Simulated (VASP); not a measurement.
Cu2O: single point with PBE

Cu2O:

```
CELL_PARAMETERS angstrom
4.34122 0.00000 0.00000
0.00000 4.34122 0.00000
0.00000 0.00000 4.27245
ATOMIC_POSITIONS crystal
Cu 0.25000 0.25000 0.25000
Cu 0.25000 0.75000 0.75000
Cu 0.75000 0.75000 0.25000
Cu 0.75000 0.25000 0.75000
O 0.00000 0.00000 0.00000
O 0.50000 0.50000 0.50000
```

This cell differs from its parent crystal: biaxial strain in the a-b plane: +1.0 %.

```
Program             : VASP 6.6.1
Task                : single point
Functional          : PBE
Potentials or basis : VASP PAW PBE potentials, release 64 (Cu, O)
Cutoff              : 600 eV
k mesh              : 8 × 8 × 8
Occupations         : gaussian, width 0.02 eV
Spin                : no spin polarisation
```

```json
{
  "Pressure": "-0.9 GPa",
  "Band gap on the k mesh": "0.43 eV"
}
```

Stress tensor (GPa, compression positive):
```
-1.01  0.00  0.00
 0.00 -1.01  0.00
 0.00  0.00 -0.71
```

Levels at points of the mesh, in eV from the valence-band top:
```
           k point  band 25  band 26  band 27  band 28  band 29  band 30  band 31  band 32
(0.00, 0.00, 0.00)    -1.50    -0.04    -0.04     0.00     0.43     1.30     1.44     7.61
(0.50, 0.00, 0.00)    -1.15    -1.15    -0.39    -0.39     2.14     2.14     4.24     4.24
(0.50, 0.50, 0.00)    -1.16    -1.16    -0.65    -0.65     1.89     1.89     3.74     3.74
(0.00, 0.00, 0.50)    -1.15    -1.15    -0.41    -0.41     2.16     2.16     4.23     4.23
(0.50, 0.00, 0.50)    -1.16    -1.16    -0.64    -0.64     1.88     1.88     3.76     3.76
(0.50, 0.50, 0.50)    -0.98    -0.57    -0.56    -0.56     2.47     2.47     2.57     4.72
```

It took 6.6 min on 1 thread of Oxide Virtual Turin-like Processor, with other jobs on the host, peak memory 0.3 GiB.

Caveat: the cell differs from its parent crystal (biaxial strain in the a-b plane: +1.0 %); semilocal functionals underestimate gaps, and a narrow one can read as zero. A k mesh can miss the band edges.
